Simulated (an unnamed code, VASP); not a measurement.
**Ga3Se in VASP and in the unnamed code**

Contents of INCAR:

```
SYSTEM = Ga3Se
ALGO     = Normal         ! electronic algorithm
EDIFF    = 1E-6           ! SCF threshold, eV
ENCUT    = 520            ! plane-wave cutoff, eV
GGA      = PS             ! functional
ISIF     = 2              ! what is computed and relaxed
ISMEAR   = 0              ! smearing method
IVDW     = 12             ! dispersion correction
LASPH    = .True.         ! aspherical terms in the spheres
LCHARG   = .False.        ! write CHGCAR
LREAL    = .False.        ! projectors in reciprocal space
LWAVE    = .False.        ! write WAVECAR
NBANDS   = 30             ! bands
NELM     = 80             ! most SCF steps
PREC     = Accurate       ! precision mode
SIGMA    = 0.15           ! smearing width, eV
```

The input KPOINTS:

```
k-points
0
Gamma
  12 12 12
  0 0 0
```

File POSCAR:

```
Ga3Se
1.0
    4.2249181734      0.0000000000      0.0000000000
    0.0000000000      4.2249181734      0.0000000000
    0.0000000000      0.0000000000      4.2249181734
Ga Se
3 1
Direct
    0.0000000000      0.5000000000      0.5000000000
    0.5000000000      0.0000000000      0.5000000000
    0.5000000000      0.5000000000      0.0000000000
    0.0000000000     -0.0157872880      0.0000000000
```

Input for the unnamed code:

```yaml
crystal:
  lattice:
    - [4.2249181734, 0.0, 0.0]
    - [0.0, 4.2249181734, 0.0]
    - [0.0, 0.0, 4.2249181734]
  atoms:
    - { symbol: Ga, position: [0.0, 0.5, 0.5] }
    - { symbol: Ga, position: [0.5, 0.0, 0.5] }
    - { symbol: Ga, position: [0.5, 0.5, 0.0] }
    - { symbol: Se, position: [0.0, -0.015787288, 0.0] }
basis:
  ecutwfc: 420
kpoints:
  mp_grid: { grid: [12, 12, 12] }
hamiltonian:
  xc: pbesol
  dispersion: d3bj
scf:
  occupations: { method: gaussian, width: 0.15 }
output:
  forces: true
  stress: true
  eigenvalues: true
```

Alike in both runs: task single point; functional PBEsol; dispersion D3(BJ); k mesh 12 × 12 × 12; occupations gaussian, width 0.15 eV; no spin polarisation.

```csv
,VASP,unnamed code
version,VASP 6.6.1,unnamed code
potentials or method,"VASP PAW PBE potentials, release 64 (Ga_d, Se)","scalar-relativistic, plane waves, PAW"
plane-wave cutoff (eV),520,420
valence electrons in the cell,45,55
```

The unnamed code gave:

| Property | Result |
| --- | --- |
| gap on the k mesh at the Fermi level (eV) | none |
| pressure (GPa) | 0.1 |
| rms of the force components (eV/Å) | 0.045 |

Q: What did VASP give for the same quantities?

A: gap on the k mesh at the Fermi level (eV): none; pressure (GPa): 0.3; rms of the force components (eV/Å): 0.046.

VASP's potentials were made for PBE, not for PBEsol. Atom by atom the forces differ by 0.001 eV/Å (rms over components). A gap of «none» marks a metal or a gap that the smearing closes. VASP's potentials hold 45 valence electrons a cell and the unnamed code's 55, so a difference there can come from the potentials and not from the codes.

Time and hardware:

|  | VASP | unnamed code |
| --- | --- | --- |
| wall time | not given | 26 s |
| run on | 1 core | 1 thread |
| processor | AMD EPYC 7R13 | Intel Xeon Platinum 8488C (Sapphire Rapids) |
| launch command | `mpirun -np 1 vasp_std > vasp.out` | `dft run input.yaml --threads 1 --pin off --max-ram 2560MiB --backend cpu --events-out ev --progress --plain --runs-dir out` |

Each time is that of a single run on a shared host, so it is rough. A run may also have computed things that aren't shown. The unnamed code was a development build.
